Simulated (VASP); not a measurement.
**AlFe: single point with PBE**

Crystal: AlFe.

```
Al Fe
1.0
     2.91000    0.00000    0.00000
     0.00000    2.91000    0.00000
     0.00000    0.00000    2.91000
Al Fe
1 1
Direct
  0.00000 0.00000 0.00000
  0.50000 0.50000 0.50000
```

```
Program                : VASP 6.6.1
Task                   : single point
Functional             : PBE
Potentials or basis    : VASP PAW PBE potentials, release 64 (Al, Fe)
Cutoff                 : 600 eV
k mesh                 : 9 × 9 × 9
Occupations            : fermi-dirac, width 0.1 eV
Spin                   : collinear spin, ferromagnetic start
Starting moments       : [0.0, 2.4] μB
Dipole correction      : no
Further INCAR settings : ALGO = Normal; EDIFF = 1e-06; NBANDS = 16
```

```json
{
 "Pressure": "-5.9 GPa",
 "Net moment": "0.67 μB per cell",
 "Site moments": "Al -0.02; Fe +0.72 μB",
 "Valence electrons inside the program's atomic spheres": "Al 0.81; Fe 7.34"
}
```

Levels at points of the mesh, in eV from the Fermi level:
Spin up:
| k point | band 4 | band 5 | band 6 | band 7 | band 8 | band 9 |
| --- | --- | --- | --- | --- | --- | --- |
| (0.00, 0.00, 0.00) | -0.42 | -0.42 | -0.42 | 6.11 | 6.11 | 6.11 |
Spin down:
```tsv
k point	band 3	band 4	band 5	band 6	band 7	band 8
(0.00, 0.00, 0.00)	-2.06	0.40	0.40	0.40	6.13	6.13
```

Run time: 49 s on 1 thread of Intel Xeon 8481C, with other jobs on the host, peak memory 0.16 GiB.

Caveat: the cell stands under tension.
